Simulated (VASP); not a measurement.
# KCdCO3F (P-6m2) in VASP: dielectric tensor with PBE

Aim: the dielectric tensor of KCdCO3F with PBE.

Program: VASP 6.6.1. These are calculated values, not measurements. Logs are shortened: lines on timing, memory, paths and dates and some standing lists are left out, and cuts for length are marked.

## 1. The cell of the first run

The structure is hexagonal, space group P-6m2 (No. 187). Conventional cell: a = 5.042 Å, b = 5.042 Å, c = 4.424 Å, α = 90.00°, β = 90.00°, γ = 120.00°. Within 3.7 Å of K (site symmetry -6m2) lie 6 O at 2.75 Å and 3 F at 2.91 Å and 6 C at 3.66 Å and 6 Cd at 3.66 Å. Cd (site symmetry -6m2) has 2 F at 2.21 Å and 6 O at 2.53 Å and 3 C at 2.91 Å within 3.0 Å. C (site symmetry -6m2) has 3 O at 1.28 Å within 1.7 Å. Within 1.7 Å of O (site symmetry mm2) lie 1 C at 1.28 Å. Within 3.0 Å of F (site symmetry -6m2) lie 2 Cd at 2.21 Å and 3 K at 2.91 Å.

## 2. Dielectric tensor, PBE

Contents of INCAR:

```
SYSTEM = KCdCO3F
PREC = Accurate
ENCUT = 520
EDIFF = 1E-8
ISMEAR = 0
SIGMA = 0.01
LREAL = .FALSE.
LASPH = .TRUE.
NELM = 100
ALGO = Normal
ISIF = 2
LWAVE = .FALSE.
LCHARG = .FALSE.
GGA = PE
LEPSILON = .TRUE.
KPAR = 4
```

Contents of KPOINTS:

```
regular mesh
0
G
  6 6 6
  0 0 0
```

Contents of POSCAR:

```
KCdCO3F
1.0
    5.0419290554      0.0000000000      0.0000000000
   -2.5209645277      4.3664386461      0.0000000000
    0.0000000000      0.0000000000      4.4240642867
K Cd C O F
1 1 1 3 1
Direct
    0.0000000000      0.0000000000      0.0000000000
    0.6666666667      0.3333333333      0.5000000000
    0.3333333333      0.6666666667      0.5000000000
    0.1864134963      0.3728269925      0.5000000000
    0.1864134963      0.8135865037      0.5000000000
    0.6271730075      0.8135865037      0.5000000000
    0.6666666667      0.3333333333      0.0000000000
```

Potentials or basis: VASP PAW PBE potentials, release 64 (K_sv, Cd, C, O, F).

Started as:

```bash
$ cat potpaw_PBE.64/K_sv/POTCAR potpaw_PBE.64/Cd/POTCAR potpaw_PBE.64/C/POTCAR potpaw_PBE.64/O/POTCAR potpaw_PBE.64/F/POTCAR > POTCAR
$ mpirun -np 4 vasp_std > vasp.out
```

OUTCAR:

```text
SYSTEM = KCdCO3F
   PREC = Accurate
   ENCUT = 520
   EDIFF = 1E-8
   ISMEAR = 0
   LREAL = .FALSE.
   LASPH = .TRUE.
   NELM = 100
   ISIF = 2
   GGA = PE
   LEPSILON = .TRUE.

 ion  position               nearest neighbor table
   1  0.000  0.000  0.000-   6 2.75   6 2.75   4 2.75   4 2.75   5 2.75   5 2.75   2 3.66   2 3.66
                             2 3.66   2 3.66   2 3.66   2 3.66
   2  0.667  0.333  0.500-   7 2.21   7 2.21   4 2.53   4 2.53   5 2.53   6 2.53   6 2.53   5 2.53
                             3 2.91   3 2.91   3 2.91   1 3.66   1 3.66   1 3.66   1 3.66   1 3.66
   3  0.333  0.667  0.500-   5 1.28   6 1.28   4 1.28   2 2.91   2 2.91   2 2.91
   4  0.186  0.373  0.500-   3 1.28   2 2.53   2 2.53   1 2.75   1 2.75
   5  0.186  0.814  0.500-   3 1.28   2 2.53   2 2.53   1 2.75   1 2.75
   6  0.627  0.814  0.500-   3 1.28   2 2.53   2 2.53   1 2.75   1 2.75
   7  0.667  0.333  0.000-   2 2.21   2 2.21

  LATTYP: Found a hexagonal cell.
 ALAT       =     5.0419290554
 C/A-ratio  =     0.8774546881

  Lattice vectors:

 A1 = (   5.0419290554,   0.0000000000,   0.0000000000)
 A2 = (  -2.5209645277,   4.3664386461,   0.0000000000)
 A3 = (   0.0000000000,   0.0000000000,   4.4240642867)

Analysis of symmetry for initial positions (statically):
=====================================================================
 Subroutine PRICEL returns:
 Original cell was already a primitive cell.

 Routine SETGRP: Setting up the symmetry group for a
 hexagonal supercell.

 Subroutine GETGRP returns: Found 12 space group operations
 (whereof 12 operations were pure point group operations)
 out of a pool of 24 trial point group operations.

The static configuration has the point symmetry D_3h.

Analysis of symmetry for dynamics (positions and initial velocities):
=====================================================================
 Subroutine PRICEL returns:
 Original cell was already a primitive cell.

 Routine SETGRP: Setting up the symmetry group for a
 hexagonal supercell.

 Subroutine GETGRP returns: Found 12 space group operations
 (whereof 12 operations were pure point group operations)
 out of a pool of 24 trial point group operations.

The dynamic configuration has the point symmetry D_3h.

 Subroutine INISYM returns: Found 12 space group operations
 (whereof 12 operations are pure point group operations),
 and found     1 'primitive' translations

----------------------------------------------------------------------------------------

                                     Primitive cell

  volume of cell :      97.3970

  direct lattice vectors                    reciprocal lattice vectors
     5.041929055  0.000000000  0.000000000     0.198336785  0.114509796  0.000000000
    -2.520964528  4.366438646  0.000000000     0.000000000  0.229019593  0.000000000
     0.000000000  0.000000000  4.424064287     0.000000000  0.000000000  0.226036498

  length of vectors
     5.041929055  5.041929055  4.424064287     0.229019593  0.229019593  0.226036498

  position of ions in fractional coordinates (direct lattice)
     0.000000000  0.000000000  0.000000000
     0.666666667  0.333333333  0.500000000
     0.333333333  0.666666667  0.500000000
     0.186413496  0.372826993  0.500000000
     0.186413496  0.813586504  0.500000000
     0.627173007  0.813586504  0.500000000
     0.666666667  0.333333333  0.000000000

  ion indices of the primitive-cell ions
   primitive index   ion index
                 1           1
                 2           2
                 3           3
                 4           4
                 5           5
                 6           6
                 7           7

----------------------------------------------------------------------------------------

 KPOINTS: regular mesh
[... 112 lines left out ...]

 val. band max:        0.1968147734   @ k =   0.0000   0.0000   0.5000
 cond. band min:       2.1928257396   @ k =   0.0000   0.0000   0.0000
 fundamental gap:      1.9960109662
 Fermi energy:         0.2559122370

 k-point     1 :       0.0000    0.0000    0.0000
  band No.  band energies     occupation
      1     -27.4553      2.00000
      2     -21.8554      2.00000
      3     -21.5592      2.00000
      4     -18.4969      2.00000
      5     -18.4969      2.00000
      6     -11.0191      2.00000
[... 781 lines left out ...]
     29       8.7024      0.00000
     30       8.7132      0.00000

 [... further k-points ...]

  FORCE on cell =-STRESS in cart. coord.  units (eV):
  Direction    XX          YY          ZZ          XY          YZ          ZX
  --------------------------------------------------------------------------------------
  -------------------------------------------------------------------------------------
  Total        3.4413453      3.4413453      2.0795536      0.0000000      0.0000000     -0.0000000
  in kB       56.6100206     56.6100206     34.2085906      0.0000000      0.0000000     -0.0000000
  external PRESSURE =      49.1428772 kB  Pullay stress =       0.0000000 kB

 VOLUME and BASIS-vectors are now :
 -----------------------------------------------------------------------------
  energy-cutoff  :      520.00
  volume of cell :       97.40
      direct lattice vectors                 reciprocal lattice vectors
     5.041929055  0.000000000  0.000000000     0.198336785  0.114509796  0.000000000
    -2.520964528  4.366438646  0.000000000     0.000000000  0.229019593  0.000000000
     0.000000000  0.000000000  4.424064287     0.000000000  0.000000000  0.226036498

 POSITION                                       TOTAL-FORCE (eV/Angst)
 -----------------------------------------------------------------------------------
      0.00000      0.00000      0.00000        -0.000000     -0.000000     -0.000000
      2.52096      1.45548      2.21203        -0.000000     -0.000000     -0.000000
     -0.00000      2.91096      2.21203        -0.000000     -0.000000     -0.000000
      0.00000      1.62793      2.21203        -0.000000     -0.724487     -0.000000
     -1.11114      3.55248      2.21203        -0.627424      0.362244      0.000000
      1.11114      3.55248      2.21203         0.627424      0.362244      0.000000
      2.52096      1.45548      0.00000        -0.000000     -0.000000     -0.000000
 -----------------------------------------------------------------------------------
    total drift:                               -0.000006      0.000003      0.000000

  FREE ENERGIE OF THE ION-ELECTRON SYSTEM (eV)
  ---------------------------------------------------
  free  energy   TOTEN  =       -39.7482679845 eV

  energy  without entropy=      -39.7482679845  energy(sigma->0) =      -39.74826798

 HEAD OF MICROSCOPIC STATIC DIELECTRIC TENSOR (INDEPENDENT PARTICLE, excluding Hartree and local field effects)
 ------------------------------------------------------
           3.143223     0.000000    -0.000000
           0.000000     3.143223    -0.000000
           0.000000    -0.000000     2.584740
 ------------------------------------------------------

 Free energy of the ion-electron system (eV)
  ---------------------------------------------------
  ---------------------------------------------------
  free energy    TOTEN  =        -0.56425637 eV

  energy without entropy =       -0.56425637

------------------------ aborting loop because EDIFF is reached ----------------------------------------

--------------------------------------- Ionic step        2  -------------------------------------------

------------------------ aborting loop because EDIFF is reached ----------------------------------------

--------------------------------------- Ionic step        3  -------------------------------------------

 Free energy of the ion-electron system (eV)
  ---------------------------------------------------
  ---------------------------------------------------
  free energy    TOTEN  =        -0.41299706 eV

  energy without entropy =       -0.41299706

------------------------ aborting loop because EDIFF is reached ----------------------------------------

 PIEZOELECTRIC TENSOR FIELD DIRECTION 3  (e Angst)
 -----------------------------------------------------------------------------
     0.00153  0.00000  0.00000           (  0.00000  0.00000  0.00000)
     0.00000  0.00153 -0.00000           (  0.00000  0.00000 -0.00000)
     0.00000  0.00000 -0.00253           (  0.00000 -0.00000  0.00000)

 PIEZOELECTRIC TENSOR FIELD DIRECTION 3  (C/m^2)
 -----------------------------------------------------------------------------
     0.00025  0.00000  0.00000
     0.00000  0.00025 -0.00000
     0.00000  0.00000 -0.00042

 MACROSCOPIC STATIC DIELECTRIC TENSOR (including local field effects in DFT)
 ------------------------------------------------------
           2.952481    -0.000000     0.000000
           0.000000     2.952481     0.000000
           0.000000     0.000000     2.420818
 ------------------------------------------------------

 PIEZOELECTRIC TENSOR (including local field effects)  for field in x, y, z        (e  Angst)
          XX          YY          ZZ          XY          YZ          ZX
  --------------------------------------------------------------------------------
  x     0.00000     0.00000     0.00000    -2.25280     0.00000     0.00000
  y    -2.25280     2.25280     0.00000     0.00000     0.00000     0.00000
  z     0.00000     0.00000     0.00000     0.00000     0.00000     0.00000

 PIEZOELECTRIC TENSOR (including local field effects)  for field in x, y, z        (C/m^2)
          XX          YY          ZZ          XY          YZ          ZX
  --------------------------------------------------------------------------------
  x     0.00000     0.00000     0.00000    -0.37058     0.00000     0.00000
  y    -0.37058     0.37058     0.00000     0.00000     0.00000     0.00000
  z     0.00000     0.00000     0.00000     0.00000     0.00000     0.00000

 BORN EFFECTIVE CHARGES (including local field effects) (in |e|, cummulative output)
 ---------------------------------------------------------------------------------
 ion    1
    1     1.15640    -0.00000     0.00000
    2     0.00000     1.15640     0.00000
    3     0.00000     0.00000     1.34281
 ion    2
    1     2.64820     0.00000     0.00000
    2     0.00000     2.64820     0.00000
    3    -0.00000     0.00000     2.33318
 ion    3
    1     2.84112     0.00000     0.00000
    2     0.00000     2.84112     0.00000
    3     0.00000     0.00000     0.15712
 ion    4
    1    -1.53957     0.00000     0.00000
    2     0.00000    -2.26985     0.00000
    3     0.00000     0.00000    -0.67400
 ion    5
    1    -2.08728     0.31622     0.00000
    2     0.31622    -1.72214     0.00000
    3     0.00000     0.00000    -0.67400
 ion    6
    1    -2.08728    -0.31622     0.00000
    2    -0.31622    -1.72214     0.00000
    3     0.00000     0.00000    -0.67400
 ion    7
    1    -0.93159     0.00000     0.00000
    2     0.00000    -0.93159     0.00000
    3    -0.00000     0.00000    -1.81111
```

It took 12 min on 4 MPI ranks of Intel Xeon Platinum 8259CL at 2.50GHz (Skylake/Cascade Lake), shared host; peak memory 0.7 GiB.

Results:

```yaml
Band_gap_on_the_k_mesh: 2.00 eV
Electronic_dielectric_tensor_diagonal: 2.95, 2.95, 2.42
Born_charges_mean_of_the_diagonal: K +1.22; Cd +2.54; C +1.95; O -1.49; F -1.22 e
```

Electronic dielectric tensor:
```
2.95 0.00 0.00
0.00 2.95 0.00
0.00 0.00 2.42
```

Born effective charge tensors (e):
atom 1, K
```
1.16 0.00 0.00
0.00 1.16 0.00
0.00 0.00 1.34
```
atom 2, Cd
```
2.65 0.00 0.00
0.00 2.65 0.00
0.00 0.00 2.33
```
atom 3, C
```
2.84 0.00 0.00
0.00 2.84 0.00
0.00 0.00 0.16
```
atom 4, O
```
-1.54  0.00  0.00
 0.00 -2.27  0.00
 0.00  0.00 -0.67
```
atom 5, O
```
-2.09  0.32  0.00
 0.32 -1.72  0.00
 0.00  0.00 -0.67
```
atom 6, O
```
-2.09 -0.32  0.00
-0.32 -1.72  0.00
 0.00  0.00 -0.67
```
atom 7, F
```
-0.93  0.00  0.00
 0.00 -0.93  0.00
 0.00  0.00 -1.81
```

A k mesh can miss the band edges. A hybrid or GW would open this gap; PBE tends to underestimate it.
